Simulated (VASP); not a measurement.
# GaB3As4 (Amm2) in VASP: single point with PBE

Aim: the single point of GaB3As4 with PBE.

All numbers are computed with VASP 6.6.1; they aren't measurements. Logs are shortened: lines on timing, memory, paths and dates and some standing lists are left out, and cuts for length are marked.

### Step 1. The cell of the first run

The structure is orthorhombic, space group Amm2 (No. 38). The conventional cell has a = 3.531 Å, b = 7.119 Å, c = 10.112 Å, α = 90.00°, β = 90.00°, γ = 90.00°. Within 2.8 Å of B (site symmetry mm2) lie 4 As at 2.12 to 2.18 Å. Within 2.7 Å of B (site symmetry m) lie 4 As at 2.06 to 2.22 Å. Within 3.0 Å of Ga (site symmetry mm2) lie 4 As at 2.30 to 2.32 Å. Within 2.9 Å of As (site symmetry mm2) lie 4 B at 2.18 to 2.22 Å. Within 2.8 Å of As (site symmetry m) lie 3 B at 2.12 Å and 1 Ga at 2.32 Å. Within 2.7 Å of As (site symmetry mm2) lie 2 B at 2.06 Å and 2 Ga at 2.30 Å.

### Step 2. Single point, PBE, non-collinear spin, zero start, spin-orbit coupling

INCAR

```
  PREC = Accurate
  ENCUT = 520
  EDIFF = 1E-6
  ISMEAR = -1
  SIGMA = 0.02
  LREAL = F
  LASPH = T
  NELM = 150
  ALGO = Normal
  ISIF = 2
  LWAVE = F
  LCHARG = F
  MAGMOM = 0 0 0 0 0 0 0 0 0 0 0 0 0 0 0 0 0 0 0 0 0 0 0 0
  LORBIT = 11
  LSORBIT = T
  GGA_COMPAT = F
  LORBMOM = T
  GGA = PE
  NBANDS = 60
```

KPOINTS

```
regular mesh
0
Gamma
  8 4 4
```

POSCAR

```
GaB3As4
1.0
    3.5308646951      0.0000000000      0.0000000000
    0.0000000000      3.5595955730      5.0560092075
    0.0000000000     -3.5595955730      5.0560092075
B Ga As
3 1 4
Direct
    0.0000000000     -0.0024527512     -0.0024527512
    0.5000000000     -0.0036645834      0.5052892490
    0.5000000000      0.5052892490     -0.0036645834
    0.0000000000      0.4986556321      0.4986556321
    0.5000000000      0.1239759290      0.1239759290
    0.0000000000      0.1001514231      0.6342077006
    0.0000000000      0.6342077006      0.1001514231
    0.5000000000      0.6438374007      0.6438374007
```

Potentials or basis: VASP PAW PBE potentials, release 64 (B, Ga_d, As).

Run with:

```sh
> cat potpaw_PBE.64/B/POTCAR potpaw_PBE.64/Ga_d/POTCAR potpaw_PBE.64/As/POTCAR > POTCAR
> mpirun -np 1 vasp_ncl > vasp.out
```

OUTCAR:

```text
PREC = Accurate
   ENCUT = 520
   EDIFF = 1E-6
   ISMEAR = -1
   LREAL = F
   LASPH = T
   NELM = 150
   ISIF = 2
   LORBIT = 11
   LSORBIT = T
   GGA = PE

 ion  position               nearest neighbor table
   1  0.000  0.998  0.998-   6 2.12   7 2.12   5 2.18   5 2.18
   2  0.500  0.996  0.505-   8 2.06   6 2.12   6 2.12   5 2.22
   3  0.500  0.505  0.996-   8 2.06   7 2.12   7 2.12   5 2.22
   4  0.000  0.499  0.499-   8 2.30   8 2.30   6 2.32   7 2.32
   5  0.500  0.124  0.124-   1 2.18   1 2.18   3 2.22   2 2.22
   6  0.000  0.100  0.634-   1 2.12   2 2.12   2 2.12   4 2.32
   7  0.000  0.634  0.100-   1 2.12   3 2.12   3 2.12   4 2.32
   8  0.500  0.644  0.644-   2 2.06   3 2.06   4 2.30   4 2.30

  LATTYP: Found a base centered orthorhombic cell.
 ALAT       =     7.1191911460
 B/A-ratio  =     1.4203886660
 C/A-ratio  =     0.4959643059

  Lattice vectors:

 A1 = (   0.0000000000,   3.5595955730,  -5.0560092075)
 A2 = (   0.0000000000,   3.5595955730,   5.0560092075)
 A3 = (   3.5308646951,   0.0000000000,   0.0000000000)

Analysis of symmetry for initial positions (statically):
=====================================================================
 Subroutine PRICEL returns:
 Original cell was already a primitive cell.

 Routine SETGRP: Setting up the symmetry group for a
 base centered orthorhombic supercell.

 Subroutine GETGRP returns: Found  4 space group operations
 (whereof  4 operations were pure point group operations)
 out of a pool of  8 trial point group operations.

The static configuration has the point symmetry C_2v.

Analysis of symmetry for dynamics (positions and initial velocities):
=====================================================================
 Subroutine PRICEL returns:
 Original cell was already a primitive cell.

 Routine SETGRP: Setting up the symmetry group for a
 base centered orthorhombic supercell.

 Subroutine GETGRP returns: Found  4 space group operations
 (whereof  4 operations were pure point group operations)
 out of a pool of  8 trial point group operations.

The dynamic configuration has the point symmetry C_2v.

Analysis of structural, dynamic, and magnetic symmetry:
=====================================================================
 Subroutine PRICEL returns:
 Original cell was already a primitive cell.

 Routine SETGRP: Setting up the symmetry group for a
 base centered orthorhombic supercell.

 Subroutine GETGRP returns: Found  4 space group operations
 (whereof  4 operations were pure point group operations)
 out of a pool of  8 trial point group operations.

The overall configuration has the point symmetry C_2v.

 Subroutine INISYM returns: Found  4 space group operations
 (whereof  4 operations are pure point group operations),
 and found     1 'primitive' translations

----------------------------------------------------------------------------------------

                                     Primitive cell

  volume of cell :     127.0924

  direct lattice vectors                    reciprocal lattice vectors
     3.530864695  0.000000000  0.000000000     0.283216743  0.000000000  0.000000000
     0.000000000  3.559595573  5.056009207     0.000000000  0.140465396  0.098892225
     0.000000000 -3.559595573  5.056009207     0.000000000 -0.140465396  0.098892225

  length of vectors
     3.530864695  6.183360716  6.183360716     0.283216743  0.171785330  0.171785330

  position of ions in fractional coordinates (direct lattice)
     0.000000000  0.997547249  0.997547249
     0.500000000  0.996335417  0.505289249
     0.500000000  0.505289249  0.996335417
     0.000000000  0.498655632  0.498655632
     0.500000000  0.123975929  0.123975929
     0.000000000  0.100151423  0.634207701
     0.000000000  0.634207701  0.100151423
     0.500000000  0.643837401  0.643837401
[... 1517 lines left out ...]
  --------------------------------------------------------------------------------------
  -------------------------------------------------------------------------------------
  Total        2.0322315      2.2348154      2.2681494      0.0000000      0.0000000      0.0000000
  in kB       25.6191178     28.1729710     28.5931935      0.0000000      0.0000000      0.0000000
  external PRESSURE =      27.4617608 kB  Pullay stress =       0.0000000 kB

 VOLUME and BASIS-vectors are now :
 -----------------------------------------------------------------------------
  energy-cutoff  :      520.00
  volume of cell :      127.09
      direct lattice vectors                 reciprocal lattice vectors
     3.530864695  0.000000000  0.000000000     0.283216743  0.000000000  0.000000000
     0.000000000  3.559595573  5.056009207     0.000000000  0.140465396  0.098892225
     0.000000000 -3.559595573  5.056009207     0.000000000 -0.140465396  0.098892225

 POSITION                                       TOTAL-FORCE (eV/Angst)
 -----------------------------------------------------------------------------------
      0.00000      0.00000     10.08722         0.000000      0.000000      0.043781
      1.76543      1.74793      7.59223         0.000000      0.095906     -0.005690
      1.76543     -1.74793      7.59223         0.000000     -0.095906     -0.005690
      0.00000      0.00000      5.04241         0.000000      0.000000     -0.064619
      1.76543      0.00000      1.25365         0.000000      0.000000      0.022796
      0.00000     -1.90102      3.71293         0.000000     -0.146639     -0.102699
      0.00000      1.90102      3.71293         0.000000      0.146639     -0.102699
      1.76543      0.00000      6.51050         0.000000      0.000000      0.214818
 -----------------------------------------------------------------------------------
    total drift:                               -0.000000     -0.000000     -0.000514

  FREE ENERGIE OF THE ION-ELECTRON SYSTEM (eV)
  ---------------------------------------------------
  free  energy   TOTEN  =       -41.0391542111 eV

  energy  without entropy=      -41.0391522998  energy(sigma->0) =      -41.03915326

 orbital moment (x)

 # of ion     p       d       tot
 ----------------------------------------
  1         0.000   0.000   0.000
  2         0.000   0.000   0.000
  3        -0.000   0.000  -0.000
  4         0.000   0.000   0.000
  5         0.000   0.000   0.000
  6        -0.000  -0.000  -0.000
  7         0.000   0.000   0.000
  8         0.000   0.000   0.000
 ----------------------------------------
            0.000   0.000   0.000

 orbital moment (y)

 # of ion     p       d       tot
 ----------------------------------------
  1         0.000   0.000   0.000
  2         0.000   0.000   0.000
  3         0.000   0.000   0.000
  4         0.000   0.000   0.000
  5         0.000   0.000   0.000
  6         0.000   0.000   0.000
  7         0.000  -0.000  -0.000
  8         0.000   0.000   0.000
 ----------------------------------------
            0.000  -0.000  -0.000

 orbital moment (z)

 # of ion     p       d       tot
 ----------------------------------------
  1        -0.000   0.000  -0.000
  2         0.000   0.000   0.000
  3         0.000   0.000   0.000
  4         0.000   0.000   0.000
  5         0.000  -0.000  -0.000
  6         0.000   0.000   0.000
  7         0.000   0.000   0.000
  8         0.000   0.000   0.000
 ----------------------------------------
            0.000   0.000   0.000

 Spin-Orbit-Coupling matrix elements

 Ion:    1  E_soc:     -0.0000099
 l=   1
     0.0000000    -0.0000018    -0.0000017
    -0.0000018     0.0000000    -0.0000015
    -0.0000017    -0.0000015     0.0000000
 l=   2
     0.0000000     0.0000000     0.0000000     0.0000000     0.0000000
     0.0000000     0.0000000     0.0000000     0.0000000     0.0000000
     0.0000000     0.0000000     0.0000000     0.0000000     0.0000000
     0.0000000     0.0000000     0.0000000     0.0000000     0.0000000
     0.0000000     0.0000000     0.0000000     0.0000000     0.0000000
 l=   3
     0.0000000     0.0000000     0.0000000     0.0000000     0.0000000     0.0000000     0.0000000
     0.0000000     0.0000000     0.0000000     0.0000000     0.0000000     0.0000000     0.0000000
     0.0000000     0.0000000     0.0000000     0.0000000     0.0000000     0.0000000     0.0000000
     0.0000000     0.0000000     0.0000000     0.0000000     0.0000000     0.0000000     0.0000000
[... 129 lines left out ...]
 l=   2
     0.0000000    -0.0000028     0.0000000    -0.0000015    -0.0000093
    -0.0000028     0.0000000    -0.0000125    -0.0000081    -0.0000096
     0.0000000    -0.0000125     0.0000000    -0.0000001     0.0000000
    -0.0000015    -0.0000081    -0.0000001     0.0000000    -0.0000075
    -0.0000093    -0.0000096     0.0000000    -0.0000075     0.0000000
 l=   3
     0.0000000     0.0000000     0.0000000     0.0000000     0.0000000     0.0000000     0.0000000
     0.0000000     0.0000000     0.0000000     0.0000000     0.0000000     0.0000000     0.0000000
     0.0000000     0.0000000     0.0000000     0.0000000     0.0000000     0.0000000     0.0000000
     0.0000000     0.0000000     0.0000000     0.0000000     0.0000000     0.0000000     0.0000000
     0.0000000     0.0000000     0.0000000     0.0000000     0.0000000     0.0000000     0.0000000
     0.0000000     0.0000000     0.0000000     0.0000000     0.0000000     0.0000000     0.0000000
     0.0000000     0.0000000     0.0000000     0.0000000     0.0000000     0.0000000     0.0000000

 total charge

# of ion       s       p       d       tot
------------------------------------------
    1        0.647   1.054   0.000   1.702
    2        0.650   1.074   0.000   1.724
    3        0.650   1.074   0.000   1.724
    4        0.907   1.059  10.023  11.989
    5        1.185   1.524   0.058   2.767
    6        1.182   1.636   0.068   2.886
    7        1.182   1.636   0.068   2.886
    8        1.185   1.728   0.073   2.986
--------------------------------------------------
tot          7.589  10.785  10.290  28.664

 magnetization (x)

# of ion       s       p       d       tot
------------------------------------------
    1        0.000   0.000   0.000   0.000
    2        0.000  -0.000   0.000  -0.000
    3       -0.000   0.000   0.000   0.000
    4        0.000   0.000   0.000   0.000
    5        0.000   0.000   0.000   0.000
    6       -0.000  -0.000  -0.000  -0.000
    7        0.000   0.000   0.000   0.000
    8        0.000   0.000   0.000   0.000
--------------------------------------------------
tot          0.000   0.000   0.000   0.000

 magnetization (y)

# of ion       s       p       d       tot
------------------------------------------
    1        0.000   0.000   0.000   0.000
    2        0.000   0.000   0.000   0.000
    3        0.000   0.000   0.000   0.000
    4        0.000   0.000   0.000   0.000
    5        0.000   0.000   0.000   0.000
    6        0.000   0.000   0.000   0.000
    7        0.000   0.000   0.000   0.000
    8        0.000   0.000   0.000   0.000
--------------------------------------------------
tot          0.000   0.000   0.000   0.000

 magnetization (z)

# of ion       s       p       d       tot
------------------------------------------
    1        0.000   0.000   0.000   0.000
    2        0.000   0.000   0.000   0.000
    3        0.000   0.000   0.000   0.000
    4        0.000   0.000   0.000   0.000
    5        0.000   0.000   0.000   0.000
    6        0.000   0.000   0.000   0.000
    7        0.000   0.000   0.000   0.000
    8        0.000   0.000   0.000   0.000
--------------------------------------------------
tot          0.000   0.000   0.000   0.000
```

Wall time 24 min (1 thread of Oxide Virtual Turin-like, shared host); peak memory 0.78 GiB.

What came out:

```
Free energy                                           : -41.0392 eV
Pressure                                              : 2.7 GPa
Largest force                                         : 0.215 eV/Å
Net moment                                            : 0.00 μB per cell
Valence electrons inside the program's atomic spheres : B 1.70, 1.72 (each value once); Ga 11.99; As 2.77, 2.89, 2.99 (each value once)
```

Forces in eV/Å, atoms in the order of the input:
```
B    0.000  0.000  0.044
B    0.000  0.096 -0.006
B    0.000 -0.096 -0.006
Ga   0.000  0.000 -0.065
As   0.000  0.000  0.023
As   0.000 -0.147 -0.103
As   0.000  0.147 -0.103
As   0.000  0.000  0.215
```

Moments on the atoms (μB; x, y, z):
```
B   0.00 0.00 0.00
B   0.00 0.00 0.00
B   0.00 0.00 0.00
Ga  0.00 0.00 0.00
As  0.00 0.00 0.00
As  0.00 0.00 0.00
As  0.00 0.00 0.00
As  0.00 0.00 0.00
```
